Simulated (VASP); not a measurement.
# YbB2 (P6/mmm) in VASP: a series of runs, part 2 of 2

VASP 6.6.1. Earlier steps stand in the parts before.

## Step 4: Single point, PBE (11.81 Å³/atom)

This run uses another cell than the first one, of 11.81 Å³/atom.

File INCAR:

```
SYSTEM = YbB2
ALGO = Normal ; EDIFF = 1E-6
ENCUT = 520 ; GGA = PE
ISIF = 2 ; ISMEAR = 0
LASPH = .True. ; LCHARG = .False.
LREAL = .False. ; LWAVE = .False.
NBANDS = 22 ; NELM = 60
PREC = Accurate ; SIGMA = 0.05
```

File KPOINTS:

```
k-points
0
Gamma
  14 14 10
  0 0 0
```

File POSCAR:

```
YbB2
1.0
    3.2484733779      0.0000000000      0.0000000000
   -1.6242366889      2.8132604687      0.0000000000
    0.0000000000      0.0000000000      3.8766738767
Yb B
1 2
Direct
    0.0000000000      0.0000000000      0.0000000000
    0.3333333333      0.6666666667      0.5000000000
    0.6666666667      0.3333333333      0.5000000000
```

Potentials or basis: VASP PAW PBE potentials, release 64 (Yb, B).

The run is started by

```bash
> cat potpaw_PBE.64/Yb/POTCAR potpaw_PBE.64/B/POTCAR > POTCAR
> mpirun -np 1 vasp_std > vasp.out
```

OUTCAR:

```text
SYSTEM = YbB2
   EDIFF = 1E-6
   ENCUT = 520
   GGA = PE
   ISIF = 2
   ISMEAR = 0
   LASPH = .True.
   LREAL = .False.
   NELM = 60
   PREC = Accurate

 ion  position               nearest neighbor table
   1  0.000  0.000  0.000-   2 2.70   3 2.70   2 2.70   3 2.70   2 2.70   2 2.70   3 2.70   3 2.70
                             3 2.70   3 2.70   2 2.70   2 2.70
   2  0.333  0.667  0.500-   3 1.88   3 1.88   3 1.88   1 2.70   1 2.70   1 2.70   1 2.70   1 2.70
                             1 2.70
   3  0.667  0.333  0.500-   2 1.88   2 1.88   2 1.88   1 2.70   1 2.70   1 2.70   1 2.70   1 2.70
                             1 2.70

  LATTYP: Found a hexagonal cell.
 ALAT       =     3.2484733779
 C/A-ratio  =     1.1933832991

  Lattice vectors:

 A1 = (   3.2484733779,   0.0000000000,   0.0000000000)
 A2 = (  -1.6242366889,   2.8132604687,   0.0000000000)
 A3 = (   0.0000000000,   0.0000000000,   3.8766738767)

Analysis of symmetry for initial positions (statically):
=====================================================================
 Subroutine PRICEL returns:
 Original cell was already a primitive cell.

 Routine SETGRP: Setting up the symmetry group for a
 hexagonal supercell.

 Subroutine GETGRP returns: Found 24 space group operations
 (whereof 24 operations were pure point group operations)
 out of a pool of 24 trial point group operations.

The static configuration has the point symmetry D_6h.

Analysis of symmetry for dynamics (positions and initial velocities):
=====================================================================
 Subroutine PRICEL returns:
 Original cell was already a primitive cell.

 Routine SETGRP: Setting up the symmetry group for a
 hexagonal supercell.

 Subroutine GETGRP returns: Found 24 space group operations
 (whereof 24 operations were pure point group operations)
 out of a pool of 24 trial point group operations.

The dynamic configuration has the point symmetry D_6h.

 Subroutine INISYM returns: Found 24 space group operations
[... 116 lines left out ...]
   IALGO  =     38    algorithm
   IMIX   =      4    mixing-type and parameters
     AMIX     =   0.40;   BMIX     =  1.00
     AMIX_MAG =   1.60;   BMIX_MAG =  1.00
  volume/ion in A,a.u.               =      11.81        79.69
  Fermi-wavevector in a.u.,A,eV,Ry     =   1.548813  2.926833 32.637964  2.398823
  Thomas-Fermi vector in A             =   2.653710
   LORBIT       =      0    0 simple, 1 ext, 2 COOP (PROOUT), +10 PAW based schemes
   GGA     = PE    functional components
   LHFCALC =     F    Hartree Fock is set to
   AEXX    =    0.0000 exact exchange contribution
   IVDW    =     0    specifies the selected vdW correction
   LEPSILON=     F    determine dielectric tensor
   LRPA    =     F    only Hartree local field effects (RPA)
 non-spin polarized calculation
 Gauss-broadening in eV      SIGMA  =   0.05
  energy-cutoff  :      520.00
  volume of cell :       35.43
 maximum number of plane-waves:       980
   NGX = 13   NGY = 13   NGZ = 15

 number of electron      29.9999993 magnetization

 Free energy of the ion-electron system (eV)
  ---------------------------------------------------
  ext. energy  EPLUGINS =         0.00000000
  ---------------------------------------------------
  free energy    TOTEN  =       -18.13153906 eV

  energy without entropy =      -18.12735603  energy(sigma->0) =      -18.12944755

 E-fermi :   3.8902     XC(G=0): -12.1097

 val. band max:        3.8872805614   @ k =   0.4286  -0.0000   0.5000
 cond. band min:       3.8907082321   @ k =   0.1429   0.0000   0.1000
 fundamental gap:      0.0034276708
 Fermi energy:         3.8902402040

 k-point     1 :       0.0000    0.0000    0.0000
  band No.  band energies     occupation
      1     -47.0071      2.00000
      2     -19.2041      2.00000
      3     -18.8671      2.00000
      4     -18.8671      2.00000
      5      -7.0900      2.00000
      6       2.2515      2.00000
[... 589 lines left out ...]
     21      14.8577      0.00000
     22      15.4042      0.00000

 [... further k-points ...]

------------------------ aborting loop because EDIFF is reached ----------------------------------------

  FORCE on cell =-STRESS in cart. coord.  units (eV):
  Direction    XX          YY          ZZ          XY          YZ          ZX
  --------------------------------------------------------------------------------------
  -------------------------------------------------------------------------------------
  Total       -0.3912727     -0.3912727     -0.3787456     -0.0000000      0.0000000      0.0000000
  in kB      -17.6946333    -17.6946333    -17.1281199     -0.0000000      0.0000000      0.0000000
  external PRESSURE =     -17.5057955 kB  Pullay stress =       0.0000000 kB

 VOLUME and BASIS-vectors are now :
 -----------------------------------------------------------------------------
  energy-cutoff  :      520.00
  volume of cell :       35.43
      direct lattice vectors                 reciprocal lattice vectors
     3.248473378  0.000000000  0.000000000     0.307836908  0.177729722  0.000000000
    -1.624236689  2.813260469  0.000000000     0.000000000  0.355459443  0.000000000
     0.000000000  0.000000000  3.876673877     0.000000000  0.000000000  0.257953089

 POSITION                                       TOTAL-FORCE (eV/Angst)
 -----------------------------------------------------------------------------------
      0.00000      0.00000      0.00000         0.000000      0.000000      0.000000
     -0.00000      1.87551      1.93834         0.000000      0.000000      0.000000
      1.62424      0.93775      1.93834        -0.000000      0.000000      0.000000
 -----------------------------------------------------------------------------------
    total drift:                               -0.000000      0.000000     -0.000000

  FREE ENERGIE OF THE ION-ELECTRON SYSTEM (eV)
  ---------------------------------------------------
  free  energy   TOTEN  =       -18.1315390643 eV

  energy  without entropy=      -18.1273560346  energy(sigma->0) =      -18.12944755
```

OSZICAR:

```text
N       E                     dE             d eps       ncg     rms          rms(c)
DAV:   1     0.147071180028E+03    0.14707E+03   -0.10772E+04  8838   0.887E+03
DAV:   2    -0.247252335892E+00   -0.14732E+03   -0.13778E+03  8470   0.750E+02
DAV:   3    -0.184261765171E+02   -0.18179E+02   -0.17568E+02  9014   0.134E+02
[... 34 lines left out ...]
DAV:  38    -0.181315895904E+02   -0.37725E-04   -0.67596E-05  9406   0.273E-01    0.145E-01
DAV:  39    -0.181315436214E+02    0.45969E-04   -0.13202E-04  9116   0.375E-01    0.468E-02
DAV:  40    -0.181315466800E+02   -0.30586E-05   -0.23293E-06  4728   0.490E-02    0.485E-02
DAV:  41    -0.181315390038E+02    0.76762E-05   -0.26937E-05  5938   0.177E-01    0.201E-02
DAV:  42    -0.181315390643E+02   -0.60493E-07   -0.11266E-06  5820   0.161E-02
   1 F= -.18131539E+02 E0= -.18129448E+02  d E =-.418303E-02
```

It took 5 min on 1 thread of Intel Xeon Platinum 8488C (Sapphire Rapids), shared host; peak memory 0.26 GiB.

Results:

| Item | Value |
| --- | --- |
| Free energy | -18.1315 eV |
| Pressure | -1.8 GPa |
| Band gap on the k mesh | zero (bands 15 and 16 overlap by 1.24 eV) |

Caveat: spin-orbit coupling is left out, which moves the levels of the heavy elements.

## Step 5: Single point, PBE (12.04 Å³/atom)

This run uses another cell than the first one, of 12.04 Å³/atom.

File INCAR:

```
SYSTEM = YbB2
PREC = Accurate
ENCUT = 520
EDIFF = 1E-6
ISMEAR = 0
SIGMA = 0.05
LREAL = .FALSE.
LASPH = .TRUE.
NELM = 80
ALGO = Normal
ISIF = 2
LWAVE = .FALSE.
LCHARG = .FALSE.
GGA = PE
NBANDS = 22
```

File KPOINTS:

```
Automatic mesh
0
G
  14 14 10
  0 0 0
```

File POSCAR:

```
YbB2
1.0
    3.2677986962      0.0000000000      0.0000000000
   -1.6338993481      2.8299966854      0.0000000000
    0.0000000000      0.0000000000      3.9060740194
Yb B
1 2
Direct
    0.0000000000      0.0000000000      0.0000000000
    0.3333333333      0.6666666667      0.5000000000
    0.6666666667      0.3333333333      0.5000000000
```

The run is started by

```bash
> cat potpaw_PBE.64/Yb/POTCAR potpaw_PBE.64/B/POTCAR > POTCAR
> mpirun -np 1 vasp_std > vasp.out
```

Wall time 5.6 min (1 thread of Intel Xeon Platinum 8488C (Sapphire Rapids), shared host); peak memory 0.25 GiB.

Results (log left out):

| Item | Value |
| --- | --- |
| Free energy | -18.1155 eV |
| Pressure | -3.1 GPa |
| Band gap on the k mesh | zero (bands 15 and 16 overlap by 1.20 eV) |

Stress tensor (GPa, compression positive):
```
-3.15  0.00  0.00
 0.00 -3.15  0.00
 0.00  0.00 -2.97
```

Levels at points of the mesh, in eV from the Fermi level:
```
           k point  band 12  band 13  band 14  band 15  band 16  band 17  band 18  band 19
(0.00, 0.00, 0.00)    -0.32    -0.30    -0.28    -0.28     0.04     6.18     6.28     6.28
(0.50, 0.00, 0.00)    -0.32    -0.29    -0.22     0.06     0.19     3.45     5.76     6.48
(0.00, 0.00, 0.50)    -0.26    -0.26     0.96     0.96     3.66     3.66     3.82     4.07
(0.50, 0.00, 0.50)    -0.38    -0.33    -0.27    -0.23    -0.11     5.30     6.08     8.13
```

Caveat: the cell stands under tension; spin-orbit coupling is left out, which moves the levels of the heavy elements. Spin polarisation is off, so any magnetic state and its effect on volume and gap are missing.

## Step 6: The runs side by side

| cell | gap on the mesh (eV) | pressure (GPa) |
| --- | --- | --- |
| a = 3.189, b = 3.189, c = 3.787 Å, angles 90.0, 90.0, 120.0°, 3 atoms | none | 7.9 |
| a = 3.209, b = 3.209, c = 3.816 Å, angles 90.0, 90.0, 120.0°, 3 atoms | none | 3.5 |
| a = 3.248, b = 3.248, c = 3.877 Å, angles 90.0, 90.0, 120.0°, 3 atoms | none | -1.8 |
| a = 3.268, b = 3.268, c = 3.906 Å, angles 90.0, 90.0, 120.0°, 3 atoms | none | -3.1 |

Alike in all rows: task single point; level PBE; potentials or basis VASP PAW PBE potentials, release 64 (Yb, B); no spin polarisation; k mesh 14 × 14 × 10; cutoff (eV) 520; smearing gaussian 0.05 eV.

Caveats: spin-orbit coupling is left out, which moves the levels of the heavy elements; the cell stands under pressure (at least some runs); the cell stands under tension (at least some runs).

Absolute energies hang on the potentials; compare differences alone.
